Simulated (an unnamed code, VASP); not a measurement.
## P: VASP beside the unnamed code

```
P
1.0
     2.44894   -4.88114    0.00000
     2.44894    4.88114    0.00000
     0.00000    0.00000    4.87111
P
8
Direct
  0.62539 0.87531 0.50004
  0.87531 0.62539 0.00004
  0.37461 0.12469 0.00004
  0.62539 0.87531 0.99996
  0.37461 0.12469 0.49996
  0.12469 0.37461 0.50004
  0.87531 0.62539 0.49996
  0.12469 0.37461 0.99996
```

Alike in both runs: functional PBE; k mesh 4 × 4 × 4; occupations gaussian, width 0.1 eV; no spin polarisation.

The unnamed code relaxed the structure, and its values are those at the end. VASP's run is a single point on that final structure, the one shown.

```csv
,VASP,unnamed code
version,VASP 6.6.1,unnamed code
potentials or method,"VASP PAW PBE potentials, release 64 (P)","scalar-relativistic, plane waves, PAW"
plane-wave cutoff (eV),520,420
valence electrons in the cell,40,40
```

VASP gave:

| Quantity | Value |
| --- | --- |
| gap on the k mesh at the Fermi level (eV) | none |
| pressure (GPa) | -0.3 |

Q: What did the unnamed code give for the same quantities?

A: gap on the k mesh at the Fermi level (eV): none; pressure (GPa): 0.0.

A gap of «none» marks a metal or a gap that the smearing closes.

Cost of the runs:

- unnamed code: 247 s of wall time on 1 thread of an Arm Neoverse N1, started by `dft run input.yaml --threads 1 --pin off --max-ram 2560MiB --backend cpu --events-out ev --progress --plain --runs-dir out`.

Each time is that of a single run on a shared host, so it is rough. The unnamed code's time covers its whole relaxation, of 22 steps. The unnamed code was a development build.
